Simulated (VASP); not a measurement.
## Al3H2: single point with PBE

The system is Al3H2.

```
Al H
1.0
     4.60421    0.00000    0.00000
    -2.30211    3.98737    0.00000
     0.00000    0.00000    4.87859
Al H
3 2
Cartesian
  0.8076 1.3988 0.0000
  2.9890 0.0000 0.0000
  -1.4945 2.5885 0.0000
  0.0000 2.6582 1.3501
  2.3021 1.3291 3.5285
```

The cell was generated, and may not be a known phase.

```
Program                : VASP 6.6.1
Task                   : single point
Functional             : PBE
Potentials or basis    : VASP PAW PBE potentials, release 64 (Al, H)
Cutoff                 : 500 eV
k mesh                 : 5 × 5 × 3
Occupations            : gaussian, width 0.2 eV
Spin                   : no spin polarisation
Dipole correction      : no
Further INCAR settings : ALGO = Normal; EDIFF = 1e-06; NBANDS = 14
```

- Pressure: 0.3 GPa
- Largest force: 0.006 eV/Å
- Band gap on the k mesh: zero (an odd number of electrons rules out a gap without spin polarisation)

Forces in eV/Å, atoms in the order of the input:
```
Al  -0.003 -0.005  0.000
Al   0.006  0.000  0.000
Al  -0.003  0.005  0.000
H    0.000  0.000  0.003
H    0.000  0.000 -0.003
```

Stress tensor (GPa, compression positive):
```
0.48 0.00 0.00
0.00 0.48 0.00
0.00 0.00 0.02
```

Levels at points of the mesh, in eV from the Fermi level:
```tsv
k point	band 2	band 3	band 4	band 5	band 6	band 7	band 8	band 9	band 10	band 11
(0.00, 0.00, 0.00)	-5.11	-1.87	-1.34	-0.94	-0.94	0.56	1.16	1.16	3.93	5.58
```

It took 24 s on 1 thread of Intel(R) Xeon(R) Processor (Emerald Rapids) (shared host), peak memory 0.19 GiB.

Caveat: the k points lie up to 0.43 Å⁻¹ apart, too coarse for converged energies and pressures of a metal.
